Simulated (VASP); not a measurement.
A run of VASP 6.6.1:

Contents of INCAR:

```
SYSTEM = GdZn
  ALGO = Normal
  EDIFF = 1E-6
  ENCUT = 600
  GGA = PS
  GGA_COMPAT = .False.
  ISIF = 2
  ISMEAR = 0
  ISPIN = 2
  LASPH = .True.
  LCHARG = .True.
  LELF = .True.
  LMAXMIX = 6
  LORBIT = 11
  LREAL = .False.
  LVHAR = .True.
  LWAVE = .False.
  MAGMOM = 7 0
  NBANDS = 26
  NELM = 200
  PREC = Accurate
  SIGMA = 0.1
```

Contents of KPOINTS:

```
k-points
0
Gamma
  6 6 6
  0 0 0
```

File POSCAR:

```
GdZn
1.0
    3.6300214300      0.0000000000      0.0000000000
    0.0000000000      3.6300214300      0.0000000000
    0.0000000000      0.0000000000      3.6300214300
Gd Zn
1 1
Direct
    0.0000000000      0.0000000000      0.0000000000
    0.5000000000      0.5000000000      0.5000000000
```

Potentials or basis: VASP PAW PBE potentials, release 64 (Gd, Zn).

The run is started by

```sh
$ cat potpaw_PBE.64/Gd/POTCAR potpaw_PBE.64/Zn/POTCAR > POTCAR
$ mpirun -np 1 vasp_std > vasp.out
```

Hardware: 1 thread of Intel Xeon 8481C (shared host).

Q: Estimate the wall time of this run.

A: It took 3.6 min on 1 thread of Intel Xeon 8481C, with other jobs on the host, peak memory 0.23 GiB. Counts: scf iterations 31, k points 20.
